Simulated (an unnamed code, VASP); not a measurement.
# One calculation of BaCaP3, two programs

```xyz
10
Lattice="6.4521 0.0000 0.0000 -3.2261 5.5877 0.0000 0.0000 0.0000 6.6474" Properties=species:S:1:pos:R:3 pbc="T T T"
Ba    0.0000    3.7251    4.9855
Ba    3.2261    1.8626    1.6618
Ca    0.0000    0.0000    3.3237
Ca    0.0000    0.0000    0.0000
P     0.0000    2.4023    1.6618
P     4.3717    1.2012    4.9855
P     3.2261    3.1854    4.9855
P    -1.1456    4.3866    1.6618
P     1.1456    4.3866    1.6618
P     2.0805    1.2012    4.9855
```

Alike in both runs: functional PBE; k mesh 6 × 6 × 6; occupations gaussian, width 0.1 eV; no spin polarisation.

The unnamed code relaxed the structure, and its values are those at the end. VASP's run is a single point on that final structure, the one shown.

|  | VASP | unnamed code |
| --- | --- | --- |
| version | VASP 6.6.1 | unnamed code |
| potentials or method | VASP PAW PBE potentials, release 64 (Ba_sv, Ca_sv, P) | scalar-relativistic, plane waves, PAW |
| plane-wave cutoff (eV) | 520 | 420 |
| valence electrons in the cell | 70 | 70 |

```csv
,VASP,unnamed code,unnamed code less VASP
gap on the k mesh at the Fermi level (eV),none,none,-
pressure (GPa),0.4,0.0,-0.41
rms of the force components (eV/Å),0.027,0.002,-0.0250
```

A gap of «none» marks a metal or a gap that the smearing closes.

Spin-orbit coupling is off throughout.

Time and hardware:

|  | unnamed code | VASP |
| --- | --- | --- |
| wall time | 125 s | not given |
| run on | 1 thread | 1 core |
| processor | Arm Neoverse V1 | AMD EPYC 9R45 (Zen 5) |
| launch command | `dft run input.yaml --threads 1 --pin off --max-ram 2560MiB --backend cpu --events-out ev --progress --plain --runs-dir out` | `mpirun -np 1 vasp_std > vasp.out` |

Each run was timed once on a shared host, so it is rough. The unnamed code's time covers its whole relaxation, of 4 steps. The unnamed code was a development build.
